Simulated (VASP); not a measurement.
# SiNi3 (Pm-3m) in VASP: single point with r2SCAN

Aim: the single point of SiNi3 with r2SCAN.

Program: VASP 6.6.1. These are calculated values, not measurements. Logs are shortened: lines on timing, memory, paths and dates and some standing lists are left out, and cuts for length are marked.

## Step 1: The cell of the first run

It takes space group Pm-3m (No. 221, cubic). Conventional cell: a = 3.461 Å, b = 3.461 Å, c = 3.461 Å, α = 90.00°, β = 90.00°, γ = 90.00°. Within 3.2 Å of Si (site symmetry m-3m) lie 12 Ni at 2.45 Å. Within 3.2 Å of Ni (site symmetry 4/mmm) lie 4 Si at 2.45 Å and 8 Ni at 2.45 Å.

## Step 2: Single point, r2SCAN

Contents of POSCAR:

```
SiNi3
1.0
    3.4613050234      0.0000000000      0.0000000000
    0.0000000000      3.4613050234      0.0000000000
    0.0000000000      0.0000000000      3.4613050234
Si Ni
1 3
Direct
    0.0000000000      0.0000000000      0.0000000000
    0.0000000000      0.5000000000      0.5000000000
    0.5000000000      0.5000000000      0.0000000000
    0.5000000000      0.0000000000      0.5000000000
```

Contents of INCAR.step1:

```
SYSTEM = SiNi3
  PREC = Accurate
  ENCUT = 660
  ISMEAR = 0
  SIGMA = 0.1
  LREAL = .FALSE.
  LASPH = .TRUE.
  NELM = 120
  NBANDS = 25
  GGA = PE
  ALGO = Normal
  EDIFF = 1E-5
  LWAVE = .TRUE.
  LCHARG = .FALSE.
  GGA_COMPAT = .FALSE.
```

Contents of INCAR.step2:

```
SYSTEM = SiNi3
  PREC = Accurate
  ENCUT = 660
  EDIFF = 1E-6
  ISMEAR = 0
  SIGMA = 0.1
  LREAL = .FALSE.
  LASPH = .TRUE.
  NELM = 120
  ALGO = Normal
  ISIF = 2
  LWAVE = .FALSE.
  LCHARG = .FALSE.
  METAGGA = R2SCAN
  LMIXTAU = .TRUE.
  NBANDS = 25
  ISTART = 1
  GGA_COMPAT = .FALSE.
```

Contents of KPOINTS:

```
regular mesh
0
G
  12 12 12
  0 0 0
```

Potentials or basis: VASP PAW PBE potentials, release 64 (Si, Ni).

On the command line:

```bash
$ cat potpaw_PBE.64/Si/POTCAR potpaw_PBE.64/Ni/POTCAR > POTCAR
$ cp INCAR.step1 INCAR
$ mpirun -np 1 vasp_std > vasp.out
$ cp INCAR.step2 INCAR
$ mpirun -np 1 vasp_std > vasp.out
```

OUTCAR:

```text
SYSTEM = SiNi3
   PREC = Accurate
   ENCUT = 660
   EDIFF = 1E-6
   ISMEAR = 0
   LREAL = .FALSE.
   LASPH = .TRUE.
   NELM = 120
   ISIF = 2
   METAGGA = R2SCAN
   ISTART = 1

 ion  position               nearest neighbor table
   1  0.000  0.000  0.000-   2 2.45   3 2.45   4 2.45   2 2.45   4 2.45   2 2.45   3 2.45   2 2.45
                             3 2.45   4 2.45   4 2.45   3 2.45
   2  0.000  0.500  0.500-   1 2.45   3 2.45   4 2.45   1 2.45   3 2.45   1 2.45   4 2.45   1 2.45
                             3 2.45   4 2.45   3 2.45   4 2.45
   3  0.500  0.500  0.000-   1 2.45   2 2.45   4 2.45   2 2.45   4 2.45   1 2.45   4 2.45   4 2.45
                             1 2.45   2 2.45   2 2.45   1 2.45
   4  0.500  0.000  0.500-   1 2.45   2 2.45   3 2.45   1 2.45   3 2.45   2 2.45   3 2.45   3 2.45
                             1 2.45   2 2.45   1 2.45   2 2.45

  LATTYP: Found a simple cubic cell.
 ALAT       =     3.4613050234

  Lattice vectors:

 A1 = (   3.4613050234,   0.0000000000,   0.0000000000)
 A2 = (   0.0000000000,   3.4613050234,   0.0000000000)
 A3 = (   0.0000000000,   0.0000000000,   3.4613050234)

Analysis of symmetry for initial positions (statically):
=====================================================================
 Subroutine PRICEL returns:
 Original cell was already a primitive cell.

 Routine SETGRP: Setting up the symmetry group for a
 simple cubic supercell.

 Subroutine GETGRP returns: Found 48 space group operations
 (whereof 48 operations were pure point group operations)
 out of a pool of 48 trial point group operations.

The static configuration has the point symmetry O_h .

Analysis of symmetry for dynamics (positions and initial velocities):
=====================================================================
 Subroutine PRICEL returns:
 Original cell was already a primitive cell.

 Routine SETGRP: Setting up the symmetry group for a
 simple cubic supercell.

 Subroutine GETGRP returns: Found 48 space group operations
 (whereof 48 operations were pure point group operations)
 out of a pool of 48 trial point group operations.

The dynamic configuration has the point symmetry O_h .

 Subroutine INISYM returns: Found 48 space group operations
 (whereof 48 operations are pure point group operations),
 and found     1 'primitive' translations
[... 89 lines left out ...]
 SYSTEM =  SiNi3
   PREC   = accura    normal or accurate (medium, high low for compatibility)
   ISTART =      1    job   : 0-new  1-cont  2-samecut
   ICHARG =      0    charge: 1-file 2-atom 10-const
   ISPIN  =      1    spin polarized calculation?
   LNONCOLLINEAR =      F non collinear calculations
   LSORBIT =      F    spin-orbit coupling
   LASPH  =      T    aspherical Exc in radial PAW
   ENCUT  =  660.0 eV  48.51 Ry    6.96 a.u.   7.25  7.25  7.25*2*pi/ulx,y,z
   NELM   =    120;   NELMIN=  2; NELMDL=  0     # of ELM steps
   EDIFF  = 0.1E-05   stopping-criterion for ELM
   LREAL  =      F    real-space projection
   EDIFFG = 0.1E-04   stopping-criterion for IOM
   NSW    =      0    number of steps for IOM
   IBRION =     -1    ionic relax: 0-MD 1-quasi-New 2-CG
   NFREE  =      0    steps in history (QN), initial steepest desc. (CG)
   ISIF   =      2    stress and relaxation
   ISYM   =      2    0-nonsym 1-usesym 2-fastsym
   POTIM  = 0.5000    time-step for ionic-motion
   TEBEG  =    0.0;   TEEND  =   0.0 temperature during run
   PSTRESS=    0.0 pullay stress
   NELECT =      34.0000    total number of electrons
   NUPDOWN=      -1.0000    fix difference up-down
   EMIN   =  10.00;   EMAX   =-10.00  energy-range for DOS
   EFERMI =   0.00;   METHOD = LEGACY
   ISMEAR =     0;   SIGMA  =   0.10  broadening in eV -4-tet -1-fermi 0-gaus
   EFERMI_NEDOS =   21; number of points for ismear=-14 and -15
   IALGO  =     38    algorithm
   IMIX   =      4    mixing-type and parameters
     AMIX     =   0.40;   BMIX     =  1.00
     AMIX_MAG =   1.60;   BMIX_MAG =  1.00
  volume/ion in A,a.u.               =      10.37        69.96
  Fermi-wavevector in a.u.,A,eV,Ry     =   1.532244  2.895521 31.943373  2.347772
  Thomas-Fermi vector in A             =   2.639477
   LORBIT       =      0    0 simple, 1 ext, 2 COOP (PROOUT), +10 PAW based schemes
   METAGGA = R2SCAN    functional components
   LHFCALC =     F    Hartree Fock is set to
   AEXX    =    0.0000 exact exchange contribution
   IVDW    =     0    specifies the selected vdW correction
   LEPSILON=     F    determine dielectric tensor
   LRPA    =     F    only Hartree local field effects (RPA)
 non-spin polarized calculation
 Gauss-broadening in eV      SIGMA  =   0.10
  energy-cutoff  :      660.00
  volume of cell :       41.47
 maximum number of plane-waves:      1628
 NGX is ok and might be reduce to    30

 number of electron      33.9999994 magnetization

 Free energy of the ion-electron system (eV)
  ---------------------------------------------------
  ext. energy  EPLUGINS =         0.00000000
  ---------------------------------------------------
  free energy    TOTEN  =       -46.38294818 eV

  energy without entropy =      -46.37247046  energy(sigma->0) =      -46.37770932

 E-fermi :  11.0693     XC(G=0): -14.4324

 val. band max:       11.0470644807   @ k =   0.0833   0.0833   0.0833
 cond. band min:      11.0713239456   @ k =   0.0833   0.0833   0.0000
 fundamental gap:      0.0242594649
 Fermi energy:        11.0693085882

 k-point     1 :       0.0000    0.0000    0.0000
  band No.  band energies     occupation
      1      -1.7488      2.00000
      2       5.7347      2.00000
      3       6.6203      2.00000
      4       6.6203      2.00000
      5       7.2083      2.00000
      6       7.2083      2.00000
[... 661 lines left out ...]
     24      21.6934      0.00000
     25      22.8611      0.00000

 [... further k-points ...]
[... 5 lines left out ...]
  --------------------------------------------------------------------------------------
  -------------------------------------------------------------------------------------
  Total        0.2290038      0.2290038      0.2290038      0.0000000      0.0000000     -0.0000000
  in kB        8.8477651      8.8477651      8.8477651      0.0000000      0.0000000     -0.0000000
  external PRESSURE =       8.8477651 kB  Pullay stress =       0.0000000 kB

 VOLUME and BASIS-vectors are now :
 -----------------------------------------------------------------------------
  energy-cutoff  :      660.00
  volume of cell :       41.47
      direct lattice vectors                 reciprocal lattice vectors
     3.461305023  0.000000000  0.000000000     0.288908372  0.000000000  0.000000000
     0.000000000  3.461305023  0.000000000     0.000000000  0.288908372  0.000000000
     0.000000000  0.000000000  3.461305023     0.000000000  0.000000000  0.288908372

 POSITION                                       TOTAL-FORCE (eV/Angst)
 -----------------------------------------------------------------------------------
      0.00000      0.00000      0.00000         0.000000      0.000000      0.000000
      0.00000      1.73065      1.73065         0.000000      0.000000      0.000000
      1.73065      1.73065      0.00000         0.000000      0.000000      0.000000
      1.73065      0.00000      1.73065         0.000000      0.000000      0.000000
 -----------------------------------------------------------------------------------
    total drift:                                0.000000      0.000000     -0.000000

  FREE ENERGIE OF THE ION-ELECTRON SYSTEM (eV)
  ---------------------------------------------------
  free  energy   TOTEN  =       -46.3829481840 eV

  energy  without entropy=      -46.3724704595  energy(sigma->0) =      -46.37770932
```

It took 6.3 min on 1 thread of Intel Xeon 8481C, shared host; peak memory 0.24 GiB.

What came out:

* Free energy: -46.3829 eV
* Pressure: 0.9 GPa
* Band gap on the k mesh: zero (bands 17 and 18 overlap by 0.28 eV)

Caveat: the PAW data sets were made with another functional, which shifts forces and pressure a little. Spin polarisation is off, so any magnetic state and its effect on volume and gap are missing.

The gap in the log of VASP goes by the Fermi energy; the results here count the filled bands.